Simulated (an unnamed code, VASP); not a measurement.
ScAl4As: VASP beside the unnamed code

```xyz
6
Lattice="3.7680 0.0000 0.0000 0.0000 3.7680 0.0000 0.0000 0.0000 9.9990" Properties=species:S:1:pos:R:3 pbc="T T T"
Sc    1.8840    1.8840    4.9995
Al    0.0000    0.0000    4.9995
Al    0.0000    0.0000    7.4972
Al    0.0000    0.0000    2.5018
Al    1.8840    1.8840    0.0000
As    0.0000    0.0000    0.0000
```

Alike in both runs: task relaxation of cell and atoms; functional PBE; k mesh 10 × 10 × 4; occupations gaussian, width 0.1 eV; no spin polarisation.

|  | VASP | unnamed code |
| --- | --- | --- |
| version | VASP 6.6.1 | unnamed code |
| potentials or method | VASP PAW PBE potentials, release 64 (Sc_sv, Al, As) | scalar-relativistic, plane waves, PAW |
| plane-wave cutoff (eV) | 600 | 420 |
| valence electrons in the cell | 28 | 38 |

```csv
,VASP,unnamed code,unnamed code less VASP
"gap on the k mesh at the Fermi level, each at its own relaxed structure (eV)",none,none,-
relaxed volume (Å³/atom),23.58,23.53,-0.049
relaxed length of the cell vector where the two differ most in proportion (Å),3.754,3.752,-0.0028
```

A gap of «none» marks a metal or a gap that the smearing closes. VASP's potentials hold 28 valence electrons a cell and the unnamed code's 38, so a difference there can come from the potentials and not from the codes.

Time and hardware:

|  | VASP | unnamed code |
| --- | --- | --- |
| wall time | not given | 148 s |
| run on | 1 core | 1 thread |
| processor | Intel Xeon 6975P-C (Granite Rapids) | Intel Xeon at 2.5 GHz (Skylake/Cascade Lake) |
| launch command | `mpirun -np 1 vasp_std > vasp.out` | `dft run input.yaml --threads 1 --pin off --max-ram 2560MiB --backend cpu --events-out ev --progress --plain --runs-dir out` |

Each time is that of a single run on a shared host, so it is rough. The unnamed code's time covers its whole relaxation, of 5 steps. The unnamed code was a development build.
